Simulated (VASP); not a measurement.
# In2Sb3O (R-3m) in VASP: single point with PBE

Aim: the single point of In2Sb3O with PBE.

All numbers are computed with VASP 6.6.1; they aren't measurements. Logs are shortened: lines on timing, memory, paths and dates and some standing lists are left out, and cuts for length are marked.

### Step 1. The cell of the first run

The structure is trigonal, space group R-3m (No. 166). The conventional cell has a = 6.742 Å, b = 6.742 Å, c = 11.177 Å, α = 90.00°, β = 90.00°, γ = 120.00°. In (site symmetry 3m) has 1 In at 2.80 Å and 9 Sb at 3.03 to 3.65 Å within 3.7 Å. Within 3.7 Å of Sb (site symmetry 2/m) lie 2 O at 2.69 Å and 6 In at 3.03 to 3.65 Å and 4 Sb at 3.37 Å. Within 3.6 Å of O (site symmetry -3m) lie 6 Sb at 2.69 Å.

The cell was generated, and may not be a known phase.

### Step 2. Single point, PBE

Input file INCAR:

```
SYSTEM = In2Sb3O
PREC = Accurate
ENCUT = 600
EDIFF = 1E-6
ISMEAR = 0
SIGMA = 0.2
LREAL = .FALSE.
LASPH = .TRUE.
NELM = 120
ALGO = Normal
ISIF = 2
LWAVE = .FALSE.
LCHARG = .FALSE.
GGA = PE
NBANDS = 32
GGA_COMPAT = .FALSE.
```

Input file KPOINTS:

```
Automatic mesh
0
G
  4 4 4
  0 0 0
```

Input file POSCAR:

```
In2Sb3O
1.0
    3.3710303297      1.9462652696      3.7255139539
   -3.3710303297      1.9462652696      3.7255139539
    0.0000000000     -3.8925305352      3.7255139560
In Sb O
2 3 1
Direct
    0.3745159310      0.3745159310      0.3745159310
    0.6254840690      0.6254840690      0.6254840690
    0.5000000000      0.0000000000      0.0000000000
    0.0000000000      0.5000000000      0.0000000000
    0.0000000000      0.0000000000      0.5000000000
    0.0000000000      0.0000000000      0.0000000000
```

Potentials or basis: VASP PAW PBE potentials, release 64 (In_d, Sb, O).

On the command line:

```
$ cat potpaw_PBE.64/In_d/POTCAR potpaw_PBE.64/Sb/POTCAR potpaw_PBE.64/O/POTCAR > POTCAR
$ mpirun -np 1 vasp_std > vasp.out
```

OUTCAR:

```text
SYSTEM = In2Sb3O
   PREC = Accurate
   ENCUT = 600
   EDIFF = 1E-6
   ISMEAR = 0
   LREAL = .FALSE.
   LASPH = .TRUE.
   NELM = 120
   ISIF = 2
   GGA = PE

 ion  position               nearest neighbor table
   1  0.375  0.375  0.375-   2 2.80   5 3.03   4 3.03   3 3.03   4 3.65   3 3.65   3 3.65   4 3.65
                             5 3.65   5 3.65   2 4.00   2 4.00   2 4.00
   2  0.625  0.625  0.625-   1 2.80   5 3.03   4 3.03   3 3.03   3 3.65   4 3.65   3 3.65   4 3.65
                             5 3.65   5 3.65   1 4.00   1 4.00   1 4.00
   3  0.500  0.000  0.000-   6 2.69   6 2.69   1 3.03   2 3.03   5 3.37   5 3.37   4 3.37   4 3.37
                             2 3.65   1 3.65   2 3.65   1 3.65
   4  0.000  0.500  0.000-   6 2.69   6 2.69   1 3.03   2 3.03   5 3.37   5 3.37   3 3.37   3 3.37
                             1 3.65   2 3.65   2 3.65   1 3.65
   5  0.000  0.000  0.500-   6 2.69   6 2.69   1 3.03   2 3.03   4 3.37   3 3.37   4 3.37   3 3.37
                             1 3.65   2 3.65   1 3.65   2 3.65
   6  0.000  0.000  0.000-   5 2.69   5 2.69   3 2.69   4 2.69   4 2.69   3 2.69

  LATTYP: Found a trigonal (rhomboedric) cell.
 ALAT       =     5.3880653489
 COS(alpha) =     0.2171300797

  Lattice vectors:

 A1 = (   3.3710303297,   1.9462652696,   3.7255139539)
 A2 = (  -3.3710303297,   1.9462652696,   3.7255139539)
 A3 = (   0.0000000000,  -3.8925305352,   3.7255139560)

Analysis of symmetry for initial positions (statically):
=====================================================================
 Subroutine PRICEL returns:
 Original cell was already a primitive cell.

 Routine SETGRP: Setting up the symmetry group for a
 trigonal (rhombohedral) supercell.

 Subroutine GETGRP returns: Found 12 space group operations
 (whereof 12 operations were pure point group operations)
 out of a pool of 12 trial point group operations.

The static configuration has the point symmetry D_3d.

Analysis of symmetry for dynamics (positions and initial velocities):
=====================================================================
 Subroutine PRICEL returns:
 Original cell was already a primitive cell.

 Routine SETGRP: Setting up the symmetry group for a
 trigonal (rhombohedral) supercell.

 Subroutine GETGRP returns: Found 12 space group operations
 (whereof 12 operations were pure point group operations)
 out of a pool of 12 trial point group operations.

The dynamic configuration has the point symmetry D_3d.

[... 96 lines left out ...]
   EDIFFG = 0.1E-04   stopping-criterion for IOM
   NSW    =      0    number of steps for IOM
   IBRION =     -1    ionic relax: 0-MD 1-quasi-New 2-CG
   NFREE  =      0    steps in history (QN), initial steepest desc. (CG)
   ISIF   =      2    stress and relaxation
   ISYM   =      2    0-nonsym 1-usesym 2-fastsym
   POTIM  = 0.5000    time-step for ionic-motion
   TEBEG  =    0.0;   TEEND  =   0.0 temperature during run
   PSTRESS=    0.0 pullay stress
   NELECT =      47.0000    total number of electrons
   NUPDOWN=      -1.0000    fix difference up-down
   EMIN   =  10.00;   EMAX   =-10.00  energy-range for DOS
   EFERMI =   0.00;   METHOD = LEGACY
   ISMEAR =     0;   SIGMA  =   0.20  broadening in eV -4-tet -1-fermi 0-gaus
   EFERMI_NEDOS =   21; number of points for ismear=-14 and -15
   IALGO  =     38    algorithm
   IMIX   =      4    mixing-type and parameters
     AMIX     =   0.40;   BMIX     =  1.00
     AMIX_MAG =   1.60;   BMIX_MAG =  1.00
  volume/ion in A,a.u.               =      24.44       164.95
  Fermi-wavevector in a.u.,A,eV,Ry     =   1.120315  2.117088 17.076743  1.255105
  Thomas-Fermi vector in A             =   2.256960
   LORBIT       =      0    0 simple, 1 ext, 2 COOP (PROOUT), +10 PAW based schemes
   GGA     = PE    functional components
   LHFCALC =     F    Hartree Fock is set to
   AEXX    =    0.0000 exact exchange contribution
   IVDW    =     0    specifies the selected vdW correction
   LEPSILON=     F    determine dielectric tensor
   LRPA    =     F    only Hartree local field effects (RPA)
 non-spin polarized calculation
 Gauss-broadening in eV      SIGMA  =   0.20
  energy-cutoff  :      600.00
  volume of cell :      146.66
 maximum number of plane-waves:      4922
 NGX is ok and might be reduce to    48

 number of electron      47.0000000 magnetization

 Free energy of the ion-electron system (eV)
  ---------------------------------------------------
  ext. energy  EPLUGINS =         0.00000000
  ---------------------------------------------------
  free energy    TOTEN  =       -21.93458325 eV

  energy without entropy =      -21.88554182  energy(sigma->0) =      -21.91006253

 E-fermi :   7.2400     XC(G=0): -10.0766

 val. band max:        7.1795096616   @ k =   0.2500   0.2500   0.2500
 cond. band min:       7.2873907413   @ k =   0.5000   0.2500   0.2500
 fundamental gap:      0.1078810797
 Fermi energy:         7.2399518239

 k-point     1 :       0.0000    0.0000    0.0000
  band No.  band energies     occupation
      1     -10.1688      2.00000
      2      -7.5941      2.00000
      3      -7.4141      2.00000
      4      -7.4141      2.00000
      5      -7.2752      2.00000
      6      -7.2752      2.00000
[... 444 lines left out ...]
     31      11.3112      0.00000
     32      13.0668      0.00000

------------------------ aborting loop because EDIFF is reached ----------------------------------------

  FORCE on cell =-STRESS in cart. coord.  units (eV):
  Direction    XX          YY          ZZ          XY          YZ          ZX
  --------------------------------------------------------------------------------------
  -------------------------------------------------------------------------------------
  Total       -0.2300296     -0.2300296     -0.0449740      0.0000000      0.0000000      0.0000000
  in kB       -2.5129985     -2.5129985     -0.4913267      0.0000000      0.0000000      0.0000000
  external PRESSURE =      -1.8391079 kB  Pullay stress =       0.0000000 kB

 VOLUME and BASIS-vectors are now :
 -----------------------------------------------------------------------------
  energy-cutoff  :      600.00
  volume of cell :      146.66
      direct lattice vectors                 reciprocal lattice vectors
     3.371030330  1.946265270  3.725513954     0.148322605  0.085634096  0.089473114
    -3.371030330  1.946265270  3.725513954    -0.148322605  0.085634096  0.089473114
     0.000000000 -3.892530535  3.725513956     0.000000000 -0.171268192  0.089473114

 POSITION                                       TOTAL-FORCE (eV/Angst)
 -----------------------------------------------------------------------------------
      0.00000      0.00000      4.18579        -0.000000     -0.000000     -0.016984
      0.00000      0.00000      6.99075        -0.000000      0.000000      0.016984
      1.68552      0.97313      1.86276         0.000000     -0.000000     -0.000000
     -1.68552      0.97313      1.86276         0.000000     -0.000000     -0.000000
      0.00000     -1.94627      1.86276        -0.000000     -0.000000     -0.000000
      0.00000      0.00000      0.00000        -0.000000     -0.000000     -0.000000
 -----------------------------------------------------------------------------------
    total drift:                               -0.000000     -0.000000      0.000000

  FREE ENERGIE OF THE ION-ELECTRON SYSTEM (eV)
  ---------------------------------------------------
  free  energy   TOTEN  =       -21.9345832508 eV

  energy  without entropy=      -21.8855418187  energy(sigma->0) =      -21.91006253
```

OSZICAR:

```text
N       E                     dE             d eps       ncg     rms          rms(c)
DAV:   1     0.423006580427E+03    0.42301E+03   -0.20891E+04   832   0.167E+03
DAV:   2     0.304657636822E+02   -0.39254E+03   -0.37714E+03   872   0.415E+02
DAV:   3    -0.212962913941E+02   -0.51762E+02   -0.48973E+02  1104   0.145E+02
DAV:   4    -0.239966511274E+02   -0.27004E+01   -0.26459E+01   960   0.322E+01
DAV:   5    -0.240973763774E+02   -0.10073E+00   -0.10067E+00  1176   0.703E+00    0.102E+01
DAV:   6    -0.231846945543E+02    0.91268E+00   -0.14757E+01   968   0.212E+01    0.110E+01
DAV:   7    -0.219439666771E+02    0.12407E+01   -0.37960E+00   944   0.934E+00    0.242E+00
DAV:   8    -0.219367081740E+02    0.72585E-02   -0.78124E-01   848   0.399E+00    0.716E-01
DAV:   9    -0.219351974656E+02    0.15107E-02   -0.55130E-02  1128   0.120E+00    0.475E-01
DAV:  10    -0.219363850368E+02   -0.11876E-02   -0.10643E-02  1024   0.643E-01    0.272E-01
DAV:  11    -0.219346299033E+02    0.17551E-02   -0.43621E-03  1048   0.410E-01    0.826E-02
DAV:  12    -0.219345896004E+02    0.40303E-04   -0.69107E-04   912   0.135E-01    0.425E-02
DAV:  13    -0.219345850722E+02    0.45282E-05   -0.18459E-04   992   0.613E-02    0.162E-02
DAV:  14    -0.219345836767E+02    0.13955E-05   -0.16686E-05  1008   0.217E-02    0.698E-03
DAV:  15    -0.219345832508E+02    0.42587E-06   -0.19072E-06   752   0.786E-03
   1 F= -.21934583E+02 E0= -.21910063E+02  d E =-.490414E-01
```

stdout:

```text
POSCAR found type information on POSCAR InSbO
 POSCAR found :  3 types and       6 ions
 scaLAPACK will be used
 LDA part: xc-table for (Slater+PW92), standard interpolation
 POSCAR, INCAR and KPOINTS ok, starting setup
 FFT: planning ... GRIDC
 FFT: planning ... GRID_SOFT
 FFT: planning ... GRID
 WAVECAR not read
 entering main loop
```

Run time: 1.9 min. Hardware: 1 thread of Intel Xeon 8481C, shared host; peak memory 0.36 GiB.

Results:

```yaml
Free_energy: -21.9346 eV
Pressure: -0.2 GPa
Largest_force: 0.017 eV/Å
Band_gap_on_the_k_mesh: zero (an odd number of electrons rules out a gap without spin polarisation)
```

Forces on the atoms (eV/Å):
```
In   0.000  0.000 -0.017
In   0.000  0.000  0.017
Sb   0.000  0.000  0.000
Sb   0.000  0.000  0.000
Sb   0.000  0.000  0.000
O    0.000  0.000  0.000
```

Levels at points of the mesh, in eV from the Fermi level:
```tsv
k point	band 20	band 21	band 22	band 23	band 24	band 25	band 26	band 27
(0.00, 0.00, 0.00)	-1.93	-1.93	-0.39	-0.39	0.35	0.71	0.85	0.85
(0.50, 0.00, 0.00)	-2.17	-1.93	-1.76	-1.22	0.26	0.38	0.59	1.86
(0.50, 0.50, 0.00)	-2.13	-1.86	-1.53	-1.11	-0.23	0.21	0.79	1.66
(0.50, 0.50, 0.50)	-2.54	-2.07	-2.07	0.52	0.52	2.58	2.63	2.96
```

Caveat: spin-orbit coupling is left out, which moves the levels of the heavy elements; an odd number of electrons without spin polarisation forces a metal; a magnetic or distorted state may lie lower.

The gap in the log of VASP goes by the Fermi energy; the results here count the filled bands.